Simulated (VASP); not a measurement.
Write the native input for VASP 6.6.1 that does the following.

```
Task                   : single point
Functional             : PBE
Potentials or basis    : VASP PAW PBE potentials, release 64 (Al)
Cutoff                 : 500 eV
k mesh                 : 17 × 17 × 17
Occupations            : fermi-dirac, width 0.05 eV
Spin                   : no spin polarisation
Dipole correction      : no
Further INCAR settings : ALGO = Normal; EDIFF = 1e-06; NBANDS = 8
```

The structure of Al lies in POSCAR:

```
Al
1.0
   -0.0605937986      1.9894963871      1.9894963871
    1.9894963871     -0.0605937986      1.9894963871
    1.9894963871      1.9894963871     -0.0605937986
Al
1
Direct
    0.0000000000      0.0000000000      0.0000000000
```

This cell differs from its parent crystal: equal xy, yz and zx shear strains of -3 %.

These files were run (other wordings do the same):

INCAR

```
SYSTEM = Al
PREC = Accurate
ENCUT = 500
EDIFF = 1E-6
ISMEAR = -1
SIGMA = 0.05
LREAL = .False.
LASPH = .True.
NELM = 120
ALGO = Normal
ISIF = 2
LWAVE = .False.
LCHARG = .True.
GGA = PE
LELF = .True.
LVHAR = .True.
NBANDS = 8
GGA_COMPAT = .False.
```

KPOINTS

```
Automatic mesh
0
Gamma
  17 17 17
  0 0 0
```

Potentials or basis: VASP PAW PBE potentials, release 64 (Al).

Command:

```sh
$ cat potpaw_PBE.64/Al/POTCAR > POTCAR
$ mpirun -np 1 vasp_std > vasp.out
```

It gave:

| Property | Result |
| --- | --- |
| Pressure | 0.3 GPa |
| Band gap on the k mesh | zero (an odd number of electrons rules out a gap without spin polarisation) |

Caveat: the cell differs from its parent crystal (equal xy, yz and zx shear strains of -3 %).

It took 57 s on 1 thread of Intel(R) Xeon(R) Platinum 8375C CPU @ 2.90GHz (Ice Lake), with other jobs on the host, peak memory 0.16 GiB.
